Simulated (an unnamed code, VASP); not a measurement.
## One calculation of LiH, two programs

The input INCAR:

```
SYSTEM = LiH
PREC = Accurate
ENCUT = 750
EDIFF = 1E-6
ISMEAR = -1
SIGMA = 0.02
LREAL = .FALSE.
LASPH = .TRUE.
NELM = 120
ALGO = Normal
ISIF = 2
LWAVE = .FALSE.
LCHARG = .FALSE.
GGA = PE
NBANDS = 9
GGA_COMPAT = .FALSE.
```

File KPOINTS:

```
Automatic mesh
0
G
  10 10 10
  0 0 0
```

The input POSCAR:

```
LiH
1.0
   -0.0697879694      2.0753340405      2.0753340405
    2.0753340405     -0.0697879694      2.0753340405
    2.0753340405      2.0753340405     -0.0697879694
Li H
1 1
Direct
   -0.0032212396     -0.0032212396     -0.0032212396
    0.2532212396      0.2532212396      0.2532212396
```

Input for the unnamed code:

```yaml
crystal:
  lattice:
    - [-0.0697879694, 2.0753340405, 2.0753340405]
    - [2.0753340405, -0.0697879694, 2.0753340405]
    - [2.0753340405, 2.0753340405, -0.0697879694]
  atoms:
    - { symbol: Li, position: [-0.0032212396, -0.0032212396, -0.0032212396] }
    - { symbol: H, position: [0.2532212396, 0.2532212396, 0.2532212396] }
kpoints:
  mp_grid: { grid: [10, 10, 10] }
  band_path:
    path:
      - [0.0, 0.0, 0.0]
      - [-0.5, -0.5, 0.0]
      - [-0.375, -0.375, 0.25]
      - [-0.375, 0.0, 0.375]
      - [0.0, 0.0, 0.5]
      - [-0.5, -0.25, 0.25]
      - [-0.15, -0.075, 0.425]
    npoints: 1
hamiltonian:
  xc: pbe
scf:
  occupations: { method: fermi_dirac, width: 0.02 }
  n_extra_bands: 4
output:
  forces: true
  stress: true
  eigenvalues: true
```

Change from the starting cell: shear_111 strain -4.9%.

Alike in both runs: task single point; functional PBE; k mesh 10 × 10 × 10; occupations fermi-dirac, width 0.02 eV; no spin polarisation.

|  | VASP | unnamed code |
| --- | --- | --- |
| version | VASP 6.6.1 | unnamed code |
| potentials or method | VASP PAW PBE potentials, release 64 (Li_sv, H) | plane waves, PAW |
| plane-wave cutoff (eV) | 750 | 420 |
| valence electrons in the cell | 4 | 4 |

VASP gave:

- gap on the k mesh at the Fermi level (eV): 4.24
- pressure (GPa): 1.2
- traceless stress, the component that is largest in VASP (GPa): 0.89

Problem. What did the unnamed code give for the same quantities?

Solution. gap on the k mesh at the Fermi level (eV): 4.24; pressure (GPa): 1.4; traceless stress, the component that is largest in VASP (GPa): 0.89.
